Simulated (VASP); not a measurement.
Write the native input for VASP 6.6.1 that does the following.

```yaml
Task: single point
Functional: PBE
Potentials_or_basis: VASP PAW PBE potentials, release 64 (C, Ba_sv)
Cutoff: 520 eV
k_mesh: 6 × 6 × 6
Occupations: fermi-dirac, width 0.02 eV
Spin: no spin polarisation
Dipole_correction: no
Further_INCAR_settings: ALGO = Normal; EDIFF = 1e-06; NBANDS = 19
```

The structure of Ba2C lies in POSCAR:

```
Ba2C
1.0
    0.0000000000      3.5166858892      3.5166858892
    3.5166858892      0.0000000000      3.5166858892
    3.5166858892      3.5166858892      0.0000000000
C Ba
1 2
Direct
    0.0000000000      0.0000000000      0.0000000000
    0.2500000000      0.2500000000      0.2500000000
    0.7500000000      0.7500000000      0.7500000000
```

The input as run:

INCAR

```
PREC     = Accurate       # precision mode
ENCUT    = 520            # plane-wave cutoff, eV
EDIFF    = 1E-6           # SCF threshold, eV
ISMEAR   = -1             # smearing method
SIGMA    = 0.02           # smearing width, eV
LREAL    = F              # projectors in reciprocal space
LASPH    = T              # aspherical terms in the spheres
NELM     = 80             # most SCF steps
ALGO     = Normal         # electronic algorithm
ISIF     = 2              # what is computed and relaxed
LWAVE    = F              # write WAVECAR
LCHARG   = F              # write CHGCAR
GGA      = PE             # functional
NBANDS   = 19             # bands
```

KPOINTS

```
regular mesh
0
Gamma
  6 6 6
```

Potentials or basis: VASP PAW PBE potentials, release 64 (C, Ba_sv).

Launch:

```console
$ cat potpaw_PBE.64/C/POTCAR potpaw_PBE.64/Ba_sv/POTCAR > POTCAR
$ mpirun -np 1 vasp_std > vasp.out
```

Results of the run:

```
Pressure               : 1.3 GPa
Band gap on the k mesh : zero (bands 12 and 13 overlap by 0.10 eV)
```

Caveat: the structure was generated, so it needn't be the stable form of Ba2C; spin-orbit coupling is left out, which moves the levels of the heavy elements.

Wall time 37 s on 1 thread of AMD EPYC (Zen 3), on a shared host, peak memory 0.21 GiB.
